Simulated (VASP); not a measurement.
AlGa3N4:

```
Al Ga N
1.0
     5.14559    0.00000    0.00000
     0.00000    3.16708    0.00000
    -0.00372    0.00000    5.48365
Al Ga N
1 3 4
Direct
  0.00050 0.50000 0.66730
  0.49914 0.50000 0.33515
  0.49913 0.00000 0.83133
  0.99991 0.00000 0.16624
  0.11924 0.50000 0.34130
  0.11683 0.00000 0.82526
  0.62025 0.00000 0.16615
  0.63260 0.50000 0.66727
```

```yaml
Program: VASP 6.6.1
Task: relaxation of cell and atoms
Functional: LDA
Potentials_or_basis: VASP PAW LDA potentials, release 64 (Al, Ga_d, N)
Cutoff: 600 eV
k_mesh: 6 × 8 × 6
Occupations: gaussian, width 0.02 eV
Spin: no spin polarisation
```

At the start: pressure -4.9 GPa; volume 11.17 Å³/atom.

Task: How do energy, volume and symmetry change on relaxing?

Result: Over 8 steps the energy falls by 4.6 meV/atom and the volume is 10.89 Å³/atom (-2.5 %); space group Pm (No. 6, to 0.1 Å) before and after.

The path:
| step | energy change (eV) | largest force (eV/Å) | pressure (GPa) | volume (Å³) |
| --- | --- | --- | --- | --- |
| 1 | 0.0000 | 0.1857 | -4.90 | 89.36 |
| 2 | -0.0027 | 0.0602 | 5.29 | 85.01 |
| 3 | -0.0367 | 0.0908 | 0.07 | 87.11 |
| 4 | -0.0371 | 0.0177 | -0.05 | 87.14 |
| 5 | -0.0371 | 0.0189 | -0.03 | 87.14 |
| 6 | -0.0371 | 0.0060 | 0.05 | 87.11 |
| 7 | -0.0371 | 0.0055 | -0.01 | 87.12 |
| 8 | -0.0371 | 0.0047 | 0.02 | 87.12 |

Final structure:
```yaml
crystal:
  lattice:
    - [5.10426, 0.00000, 0.00000]
    - [0.00000, 3.14022, 0.00000]
    - [-0.00369, 0.00000, 5.43514]
  atoms:
    - { symbol: Al, position: [0.00063, 0.50000, 0.66739] }
    - { symbol: Ga, position: [0.49906, 0.50000, 0.33490] }
    - { symbol: Ga, position: [0.49900, 0.00000, 0.83153] }
    - { symbol: Ga, position: [0.99966, 0.00000, 0.16619] }
    - { symbol: N, position: [0.11976, 0.50000, 0.33999] }
    - { symbol: N, position: [0.11782, 0.00000, 0.82652] }
    - { symbol: N, position: [0.62048, 0.00000, 0.16619] }
    - { symbol: N, position: [0.63119, 0.50000, 0.66729] }
```

Cost: the LDA cell relaxation behind this (8 atoms in its input) took 41 min on one MPI rank of virtual AMD Turin. Command: `mpirun -np 1 vasp_std > vasp.out`. The host was shared, so the time is rough.
